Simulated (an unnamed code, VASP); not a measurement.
**MgSe: VASP beside the unnamed code**

The input INCAR:

```
SYSTEM = MgSe
ALGO = Normal ; EDIFF = 1E-6
ENCUT = 600 ; GGA_COMPAT = .False.
ISIF = 2 ; ISMEAR = 0
LASPH = .True. ; LCHARG = .False.
LREAL = .False. ; LWAVE = .False.
NBANDS = 11 ; NELM = 120
PREC = Accurate ; SIGMA = 0.02
```

KPOINTS

```
k-points
0
Gamma
  8 8 8
  0 0 0
```

POSCAR

```
MgSe
1.0
    0.0000000000      2.9356323547      2.9356323547
    2.9356323547      0.0000000000      2.9356323547
    2.9356323547      2.9356323547      0.0000000000
Mg Se
1 1
Direct
    0.0000000000      0.0000000000      0.0000000000
    0.2500000000      0.2500000000      0.2500000000
```

Input for the unnamed code:

```yaml
crystal:
  lattice:
    - [0.0, 2.9356323547, 2.9356323547]
    - [2.9356323547, 0.0, 2.9356323547]
    - [2.9356323547, 2.9356323547, 0.0]
  atoms:
    - { symbol: Mg, position: [0.0, 0.0, 0.0] }
    - { symbol: Se, position: [0.25, 0.25, 0.25] }
basis:
  ecutwfc: 420
kpoints:
  mp_grid: { grid: [8, 8, 8] }
  band_path:
    path:
      - [[0.0, 0.0, 0.0], [-0.5, -0.5, 0.0], [-0.375, -0.375, 0.25]]
      - [[-0.375, 0.0, 0.375], [0.0, 0.0, 0.0], [0.0, 0.0, 0.5], [-0.5, -0.25, 0.25], [-0.5, -0.5, 0.0]]
    npoints: 10
hamiltonian:
  xc: lda
  pseudopotentials: { kind: paw, paw: { folder: soft_1 } }
scf:
  occupations: { method: gaussian, width: 0.02 }
  n_extra_bands: 7
output:
  forces: true
  stress: true
  eigenvalues: true
```

Alike in both runs: task single point; functional LDA; k mesh 8 × 8 × 8; occupations gaussian, width 0.02 eV; no spin polarisation.

```csv
,VASP,unnamed code
version,VASP 6.6.1,unnamed code
potentials or method,"VASP PAW LDA potentials, release 64 (Mg, Se), cutoff 600 eV","scalar-relativistic, plane waves, PAW"
valence electrons in the cell,8,26
```

VASP gave:

* gap on the k mesh at the Fermi level (eV): 2.57
* least direct gap on the mesh (eV): 2.57
* pressure (GPa): -0.2

Problem. Which values does the unnamed code return?

Solution. gap on the k mesh at the Fermi level (eV): 2.55; least direct gap on the mesh (eV): 2.55; pressure (GPa): 0.0.

The unnamed code warns that its potentials were made for another functional, while VASP's fit it. LDA's correlation is that of Perdew and Zunger in VASP and of Perdew and Wang (1992) in the unnamed code. VASP's potentials hold 8 valence electrons a cell and the unnamed code's 26, so a difference there can come from the potentials and not from the codes.

Run times:

- unnamed code: 1.7 s of wall time on 4 threads of an Arm Neoverse V1, started by `dft run input.yaml --threads 4 --pin off --max-ram 10240MiB --backend cpu --events-out ev --progress --plain --runs-dir out`.

Each run was timed once on a host shared with other jobs, which can slow it. A run may also have computed things that aren't shown. The unnamed code was a development build. These times show the scale of the cost.
